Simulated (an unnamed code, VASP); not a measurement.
## Two plane-wave programs on AlNi

File INCAR:

```
SYSTEM = AlNi
PREC     = Accurate       ! precision mode
ENCUT    = 520            ! plane-wave cutoff, eV
EDIFF    = 1E-6           ! SCF threshold, eV
ISMEAR   = 0              ! smearing method
SIGMA    = 0.15           ! smearing width, eV
LREAL    = .False.        ! projectors in reciprocal space
LASPH    = .True.         ! aspherical terms in the spheres
NELM     = 60             ! most SCF steps
ALGO     = Fast           ! electronic algorithm
ISIF     = 2              ! what is computed and relaxed
LWAVE    = .False.        ! write WAVECAR
LCHARG   = .False.        ! write CHGCAR
GGA      = PE             ! functional
NBANDS   = 14             ! bands
```

File KPOINTS:

```
regular mesh
0
Gamma
  16 16 16
  0 0 0
```

POSCAR

```
AlNi
1.0
    2.1447433238     -2.1447078321      0.0000000000
    2.1447433238      2.1447078321      0.0000000000
    0.0000000000      0.0000000000      2.8231000000
Al Ni
1 1
Direct
    0.0000000000      0.0000000000      0.0000000000
    0.5000000000      0.5000000000      0.5000000000
```

Input for the unnamed code:

```yaml
crystal:
  lattice:
    - [2.1447433238, -2.1447078321, 0.0]
    - [2.1447433238, 2.1447078321, 0.0]
    - [0.0, 0.0, 2.8231]
  atoms:
    - { symbol: Al, position: [0.0, 0.0, 0.0] }
    - { symbol: Ni, position: [0.5, 0.5, 0.5] }
basis:
  ecutwfc: 520.0
kpoints:
  mp_grid: { grid: [16, 16, 16] }
hamiltonian:
  xc: pbe
  pseudopotentials: { kind: paw, paw: { folder: soft_1 } }
scf:
  occupations: { method: gaussian, width: 0.15 }
output:
  forces: true
  stress: true
  eigenvalues: true
  write_density: true
  write_potential: true
  elf: true
  volumetric_format: npy
```

Alike in both runs: task single point; functional PBE; k mesh 16 × 16 × 16; occupations gaussian, width 0.15 eV; no spin polarisation.

|  | VASP | unnamed code |
| --- | --- | --- |
| version | VASP 6.6.1 | unnamed code |
| potentials or method | VASP PAW PBE potentials, release 64 (Al, Ni) | scalar-relativistic, plane waves, PAW |
| plane-wave cutoff (eV) | 520 | 520 |
| valence electrons in the cell | 13 | 21 |

|  | VASP | unnamed code | unnamed code less VASP |
| --- | --- | --- | --- |
| gap on the k mesh at the Fermi level (eV) | none | none | - |
| pressure (GPa) | -9.4 | -9.3 | +0.05 |
| traceless stress, the component that is largest in VASP (GPa) | 3.40 | 3.33 | -0.072 |

A gap of «none» marks a metal or a gap that the smearing closes. The functional is the same, so the differences come from potentials, cutoffs and numerics. VASP's potentials hold 13 valence electrons a cell and the unnamed code's 21, so a difference there can come from the potentials and not from the codes. The unnamed code's warnings: near symmetry operations not taken.

Run times:

- unnamed code: 24 s of wall time on 2 threads of an Arm Neoverse N1, started by `dft run input.yaml --threads 2 --pin off --max-ram 4096MiB --backend cpu --events-out ev --progress --plain --runs-dir out`.

Each time is that of a single run on a shared host, so it is rough. A time includes anything else that the run computed. The unnamed code was a development build.
